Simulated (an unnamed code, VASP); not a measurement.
**Ru: VASP beside the unnamed code**

```
CELL_PARAMETERS angstrom
2.72170 0.00000 0.00000
-1.36085 2.35706 0.00000
0.00000 0.00000 4.29586
ATOMIC_POSITIONS crystal
Ru 0.33333 0.66667 0.25000
Ru 0.66667 0.33333 0.75000
```

Alike in both runs: functional PBE; k mesh 18 × 18 × 10; occupations gaussian, width 0.3 eV; no spin polarisation.

The unnamed code relaxed the structure, and its values are those at the end. VASP's run is a single point on that final structure, the one shown.

|  | VASP | unnamed code |
| --- | --- | --- |
| version | VASP 6.6.1 | unnamed code |
| potentials or method | VASP PAW PBE potentials, release 64 (Ru_pv) | scalar-relativistic, plane waves, PAW |
| plane-wave cutoff (eV) | 520 | 420 |
| valence electrons in the cell | 28 | 32 |

The unnamed code gave:

* gap on the k mesh at the Fermi level (eV): none
* pressure (GPa): 0.0

Q: Estimate VASP's values.

A: gap on the k mesh at the Fermi level (eV): none; pressure (GPa): -0.1.

A gap of «none» marks a metal or a gap that the smearing closes. The functional is the same, so the differences come from potentials, cutoffs and numerics. VASP's potentials hold 28 valence electrons a cell and the unnamed code's 32, so a difference there can come from the potentials and not from the codes.

How long it took:

- unnamed code: 26 s of wall time on 1 thread of an Intel Xeon at 2.7 GHz, started by `dft run input.yaml --threads 1 --pin off --max-ram 3072MiB --backend cpu --events-out ev --progress --plain --runs-dir out`.

Each time is that of a single run on a host shared with other jobs, which can slow it. The unnamed code's time covers its whole relaxation, of 4 steps. The unnamed code was a development build. These times show the scale of the cost.
